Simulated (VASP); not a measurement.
# Be3Cl (Pm-3n) in VASP: a series of runs

The runs below take Be3Cl through single point, relaxation of cell and atoms, with PBE.

Everything below comes from runs of VASP 6.6.1. Logs are shortened: lines on timing, memory, paths and dates and some standing lists are left out, and cuts for length are marked.

## 1. The cell of the first run

Symmetry: Pm-3n, No. 223, cubic system. Conventional cell: a = 4.606 Å, b = 4.606 Å, c = 4.606 Å, α = 90.00°, β = 90.00°, γ = 90.00°. Within 3.0 Å of Be (site symmetry -4m2) lie 10 Be at 2.30 to 2.82 Å and 4 Cl at 2.58 Å. Within 3.4 Å of Cl (site symmetry m-3) lie 12 Be at 2.58 Å.

The cell was generated, and may not be a known phase.

## 2. Single point, PBE

Input file INCAR:

```
SYSTEM = Be3Cl
ALGO = Normal
EDIFF = 1E-6
ENCUT = 600
GGA = PE
GGA_COMPAT = .False.
ISIF = 2
ISMEAR = 0
LASPH = .True.
LCHARG = .False.
LREAL = .False.
LWAVE = .False.
NBANDS = 23
NELM = 120
PREC = Accurate
SIGMA = 0.2
```

Input file KPOINTS:

```
k-points
0
Gamma
  4 4 4
  0 0 0
```

Input file POSCAR:

```
Be3Cl
1.0
    4.6063191580      0.0000000000      0.0000000000
    0.0000000000      4.6063191580      0.0000000000
    0.0000000000      0.0000000000      4.6063191580
Be Cl
6 2
Direct
    0.2500000000      0.0000000000      0.5000000000
    0.5000000000      0.7500000000      0.0000000000
    0.7500000000      0.0000000000      0.5000000000
    0.5000000000      0.2500000000      0.0000000000
    0.0000000000      0.5000000000      0.7500000000
    0.0000000000      0.5000000000      0.2500000000
    0.0000000000      0.0000000000      0.0000000000
    0.5000000000      0.5000000000      0.5000000000
```

Potentials or basis: VASP PAW PBE potentials, release 64 (Be, Cl).

On the command line:

```
cat potpaw_PBE.64/Be/POTCAR potpaw_PBE.64/Cl/POTCAR > POTCAR
mpirun -np 1 vasp_std > vasp.out
```

OUTCAR:

```text
SYSTEM = Be3Cl
   EDIFF = 1E-6
   ENCUT = 600
   GGA = PE
   ISIF = 2
   ISMEAR = 0
   LASPH = .True.
   LREAL = .False.
   NELM = 120
   PREC = Accurate

 ion  position               nearest neighbor table
   1  0.250  0.000  0.500-   3 2.30   3 2.30
   2  0.500  0.750  0.000-   4 2.30   4 2.30
   3  0.750  0.000  0.500-   1 2.30   1 2.30
   4  0.500  0.250  0.000-   2 2.30   2 2.30
   5  0.000  0.500  0.750-   6 2.30   6 2.30
   6  0.000  0.500  0.250-   5 2.30   5 2.30
   7  0.000  0.000  0.000-
   8  0.500  0.500  0.500-

  LATTYP: Found a simple cubic cell.
 ALAT       =     4.6063191580

  Lattice vectors:

 A1 = (   4.6063191580,   0.0000000000,   0.0000000000)
 A2 = (   0.0000000000,   4.6063191580,   0.0000000000)
 A3 = (   0.0000000000,   0.0000000000,   4.6063191580)

Analysis of symmetry for initial positions (statically):
=====================================================================
 Subroutine PRICEL returns:
 Original cell was already a primitive cell.

 Routine SETGRP: Setting up the symmetry group for a
 simple cubic supercell.

 Subroutine GETGRP returns: Found 48 space group operations
 (whereof 24 operations were pure point group operations)
 out of a pool of 48 trial point group operations.

The static configuration has the point symmetry T_h .
 The point group associated with its full space group is O_h .

Analysis of symmetry for dynamics (positions and initial velocities):
=====================================================================
 Subroutine PRICEL returns:
 Original cell was already a primitive cell.

 Routine SETGRP: Setting up the symmetry group for a
 simple cubic supercell.

 Subroutine GETGRP returns: Found 48 space group operations
 (whereof 24 operations were pure point group operations)
 out of a pool of 48 trial point group operations.

The dynamic configuration has the point symmetry T_h .
 The point group associated with its full space group is O_h .

 Subroutine INISYM returns: Found 48 space group operations
 (whereof 24 operations are pure point group operations),
 and found     1 'primitive' translations

----------------------------------------------------------------------------------------

[... 91 lines left out ...]
   EDIFFG = 0.1E-04   stopping-criterion for IOM
   NSW    =      0    number of steps for IOM
   IBRION =     -1    ionic relax: 0-MD 1-quasi-New 2-CG
   NFREE  =      0    steps in history (QN), initial steepest desc. (CG)
   ISIF   =      2    stress and relaxation
   ISYM   =      2    0-nonsym 1-usesym 2-fastsym
   POTIM  = 0.5000    time-step for ionic-motion
   TEBEG  =    0.0;   TEEND  =   0.0 temperature during run
   PSTRESS=    0.0 pullay stress
   NELECT =      26.0000    total number of electrons
   NUPDOWN=      -1.0000    fix difference up-down
   EMIN   =  10.00;   EMAX   =-10.00  energy-range for DOS
   EFERMI =   0.00;   METHOD = LEGACY
   ISMEAR =     0;   SIGMA  =   0.20  broadening in eV -4-tet -1-fermi 0-gaus
   EFERMI_NEDOS =   21; number of points for ismear=-14 and -15
   IALGO  =     38    algorithm
   IMIX   =      4    mixing-type and parameters
     AMIX     =   0.40;   BMIX     =  1.00
     AMIX_MAG =   1.60;   BMIX_MAG =  1.00
  volume/ion in A,a.u.               =      12.22        82.45
  Fermi-wavevector in a.u.,A,eV,Ry     =   1.052879  1.989653 15.082804  1.108555
  Thomas-Fermi vector in A             =   2.187979
   LORBIT       =      0    0 simple, 1 ext, 2 COOP (PROOUT), +10 PAW based schemes
   GGA     = PE    functional components
   LHFCALC =     F    Hartree Fock is set to
   AEXX    =    0.0000 exact exchange contribution
   IVDW    =     0    specifies the selected vdW correction
   LEPSILON=     F    determine dielectric tensor
   LRPA    =     F    only Hartree local field effects (RPA)
 non-spin polarized calculation
 Gauss-broadening in eV      SIGMA  =   0.20
  energy-cutoff  :      600.00
  volume of cell :       97.74
 maximum number of plane-waves:      3294
 NGX is ok and might be reduce to    40
   NGX = 19   NGY = 19   NGZ = 19

 number of electron      25.9999995 magnetization

 Free energy of the ion-electron system (eV)
  ---------------------------------------------------
  ext. energy  EPLUGINS =         0.00000000
  ---------------------------------------------------
  free energy    TOTEN  =       -18.32242312 eV

  energy without entropy =      -18.24938904  energy(sigma->0) =      -18.28590608

 E-fermi :   6.0444     XC(G=0): -10.0385

 val. band max:        5.9866851907   @ k =   0.5000   0.2500   0.2500
 cond. band min:       6.1842541636   @ k =   0.5000   0.5000   0.2500
 fundamental gap:      0.1975689729
 Fermi energy:         6.0443905081

 k-point     1 :       0.0000    0.0000    0.0000
  band No.  band energies     occupation
      1     -12.1604      2.00000
      2     -11.5442      2.00000
      3      -1.6738      2.00000
      4      -1.6738      2.00000
      5      -1.6738      2.00000
      6       0.1527      2.00000
[... 249 lines left out ...]
     22      11.3819      0.00000
     23      11.3819      0.00000

------------------------ aborting loop because EDIFF is reached ----------------------------------------

  FORCE on cell =-STRESS in cart. coord.  units (eV):
  Direction    XX          YY          ZZ          XY          YZ          ZX
  --------------------------------------------------------------------------------------
  -------------------------------------------------------------------------------------
  Total       -0.3211275     -0.3211275     -0.3211275     -0.0000000      0.0000000      0.0000000
  in kB       -5.2641234     -5.2641234     -5.2641234     -0.0000000      0.0000000      0.0000000
  external PRESSURE =      -5.2641234 kB  Pullay stress =       0.0000000 kB

 VOLUME and BASIS-vectors are now :
 -----------------------------------------------------------------------------
  energy-cutoff  :      600.00
  volume of cell :       97.74
      direct lattice vectors                 reciprocal lattice vectors
     4.606319158  0.000000000  0.000000000     0.217093077  0.000000000  0.000000000
     0.000000000  4.606319158  0.000000000     0.000000000  0.217093077  0.000000000
     0.000000000  0.000000000  4.606319158     0.000000000  0.000000000  0.217093077

 POSITION                                       TOTAL-FORCE (eV/Angst)
 -----------------------------------------------------------------------------------
      1.15158      0.00000      2.30316         0.000000     -0.000000     -0.000000
      2.30316      3.45474      0.00000         0.000000      0.000000      0.000000
      3.45474      0.00000      2.30316        -0.000000      0.000000     -0.000000
      2.30316      1.15158      0.00000        -0.000000     -0.000000      0.000000
      0.00000      2.30316      3.45474         0.000000     -0.000000     -0.000000
      0.00000      2.30316      1.15158        -0.000000     -0.000000     -0.000000
      0.00000      0.00000      0.00000        -0.000000      0.000000     -0.000000
      2.30316      2.30316      2.30316        -0.000000      0.000000     -0.000000
 -----------------------------------------------------------------------------------
    total drift:                                0.000000      0.000000     -0.000000

  FREE ENERGIE OF THE ION-ELECTRON SYSTEM (eV)
  ---------------------------------------------------
  free  energy   TOTEN  =       -18.3224231244 eV

  energy  without entropy=      -18.2493890386  energy(sigma->0) =      -18.28590608
```

Wall time 23 s (1 thread of Intel Xeon (Emerald Rapids), shared host); peak memory 0.24 GiB.

What came out:

```yaml
Free_energy: -18.3224 eV
Pressure: -0.5 GPa
Band_gap_on_the_k_mesh: zero (bands 13 and 14 overlap by 1.47 eV)
```

Levels at points of the mesh, in eV from the Fermi level:
```
           k point  band 8  band 9  band 10  band 11  band 12  band 13  band 14  band 15  band 16  band 17
(0.00, 0.00, 0.00)   -5.89   -5.19    -3.69    -3.69     1.03     1.03     1.57     1.57     1.57     2.11
(0.50, 0.00, 0.00)   -6.77   -2.49    -2.49    -2.07    -2.07     0.30     0.30     2.33     2.33     2.54
(0.50, 0.50, 0.00)   -6.10   -3.50    -3.50    -1.42     0.15     0.37     0.81     0.97     2.14     2.14
(0.50, 0.50, 0.50)   -7.85   -0.08    -0.08    -0.08    -0.08    -0.08    -0.08     1.15     1.15     4.70
```

## 3. Relaxation of cell and atoms, PBE

This run uses another cell than the first one, of 13.31 Å³/atom.

Input file INCAR:

```
SYSTEM = Be3Cl
PREC = Accurate
ENCUT = 600
EDIFF = 1E-7
ISMEAR = 0
SIGMA = 0.2
LREAL = .FALSE.
LASPH = .TRUE.
NELM = 120
ALGO = Normal
ISIF = 3
LWAVE = .FALSE.
LCHARG = .FALSE.
GGA = PE
IBRION = 2
NSW = 36
EDIFFG = -0.08
GGA_COMPAT = .FALSE.
NELMIN = 4
```

Input file KPOINTS:

```
regular mesh
0
G
  4 4 4
  0 0 0
```

POSCAR: that of step 2 with these lines changed.

```diff
@@ -2,5 +2,5 @@
 1.0
-    4.6063191580      0.0000000000      0.0000000000
-    0.0000000000      4.6063191580      0.0000000000
-    0.0000000000      0.0000000000      4.6063191580
+    4.7392617800      0.0000000000      0.0000000000
+    0.0000000000      4.7392617800      0.0000000000
+    0.0000000000      0.0000000000      4.7392617800
 Be Cl
```

Potentials or basis: VASP PAW PBE potentials, release 64 (Be, Cl).

On the command line:

```
cat potpaw_PBE.64/Be/POTCAR potpaw_PBE.64/Cl/POTCAR > POTCAR
mpirun -np 1 vasp_std > vasp.out
```

It took 55 s on 1 thread of Intel Xeon 8481C, shared host; peak memory 0.24 GiB.

Results (log left out):

| Property | Result |
| --- | --- |
| Free energy | -18.3242 eV |
| Relaxed volume | 12.12 Å³/atom |
| Relaxed cell | a = 4.595 Å, b = 4.595 Å, c = 4.595 Å, α = 90.00°, β = 90.00°, γ = 90.00° |
| Space group after relaxing (to 0.1 Å) | Pm-3n (No. 223) |
| Energy gained by relaxing | 17.3 meV/atom |
| Ionic steps | 3 |
| Pressure after relaxing | -0.1 GPa |
| Band gap on the k mesh | zero (bands 13 and 14 overlap by 1.48 eV) |

The path:
| step | energy change (eV) | largest force (eV/Å) | pressure (GPa) | volume (Å³) |
| --- | --- | --- | --- | --- |
| 1 | 0.0000 | 0.0000 | -4.15 | 106.45 |
| 2 | -0.1059 | 0.0000 | -2.25 | 101.22 |
| 3 | -0.1382 | 0.0000 | -0.08 | 97.00 |

Final structure:
```yaml
crystal:
  lattice:
    - [4.59465, 0.00000, 0.00000]
    - [0.00000, 4.59465, 0.00000]
    - [0.00000, 0.00000, 4.59465]
  atoms:
    - { symbol: Be, position: [0.25000, 0.00000, 0.50000] }
    - { symbol: Be, position: [0.50000, 0.75000, 0.00000] }
    - { symbol: Be, position: [0.75000, 0.00000, 0.50000] }
    - { symbol: Be, position: [0.50000, 0.25000, 0.00000] }
    - { symbol: Be, position: [0.00000, 0.50000, 0.75000] }
    - { symbol: Be, position: [0.00000, 0.50000, 0.25000] }
    - { symbol: Cl, position: [0.00000, 0.00000, 0.00000] }
    - { symbol: Cl, position: [0.50000, 0.50000, 0.50000] }
```

Levels at points of the mesh, in eV from the Fermi level:
```csv
k point,band 9,band 10,band 11,band 12,band 13,band 14,band 15,band 16
"(0.00, 0.00, 0.00)",-5.20,-3.72,-3.72,1.03,1.03,1.55,1.55,1.55
"(0.50, 0.00, 0.00)",-2.52,-2.52,-2.07,-2.07,0.29,0.29,2.35,2.35
"(0.50, 0.50, 0.00)",-3.51,-3.51,-1.45,0.16,0.37,0.83,0.96,2.14
"(0.50, 0.50, 0.50)",-0.07,-0.07,-0.07,-0.07,-0.07,-0.07,1.16,1.16
```

The gap in the log of VASP goes by the Fermi energy; the results here count the filled bands.